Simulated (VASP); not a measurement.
Here is a VASP 6.6.1 calculation.

INCAR

```
PREC     = Accurate       # precision mode
ENCUT    = 500            # plane-wave cutoff, eV
EDIFF    = 1E-6           # SCF threshold, eV
ISMEAR   = 0              # smearing method
SIGMA    = 0.001          # smearing width, eV
LREAL    = F              # projectors in reciprocal space
LASPH    = T              # aspherical terms in the spheres
NELM     = 120            # most SCF steps
ALGO     = Normal         # electronic algorithm
ISIF     = 2              # what is computed and relaxed
LWAVE    = F              # write WAVECAR
LCHARG   = T              # write CHGCAR
GGA      = PE             # functional
LELF     = T              # ELF
LVHAR    = T            
NBANDS   = 15             # bands
GGA_COMPAT= F
```

Contents of KPOINTS:

```
Automatic mesh
0
Gamma
  4 4 4
```

File POSCAR:

```
CsBr
1.0
    0.0000000000      4.0917654322      4.0917654322
    4.0917654322      0.0000000000      4.0917654322
    4.0917654322      4.0917654322      0.0000000000
Cs Br
1 1
Direct
    0.0000000000      0.0000000000      0.0000000000
    0.2500000000      0.2500000000      0.2500000000
```

Potentials or basis: VASP PAW PBE potentials, release 64 (Cs_sv, Br).

The run is started by

```console
$ cat potpaw_PBE.64/Cs_sv/POTCAR potpaw_PBE.64/Br/POTCAR > POTCAR
$ mpirun -np 1 vasp_std > vasp.out
```

Question: Estimate the band gap on the k mesh.

Answer: 3.97 eV (least direct gap 4.15 eV).

Question: What does it give for the pressure?

Answer: 0.0 GPa.

Caveat: the structure was generated, so it needn't be the stable form of CsBr; spin-orbit coupling is left out, which moves the levels of the heavy elements. A k mesh can miss the band edges.

Cost: the PBE single point behind this (2 atoms in its input) needed 30 s of wall time on one MPI rank of Intel Xeon 8259CL. The host was shared, so the time is rough.
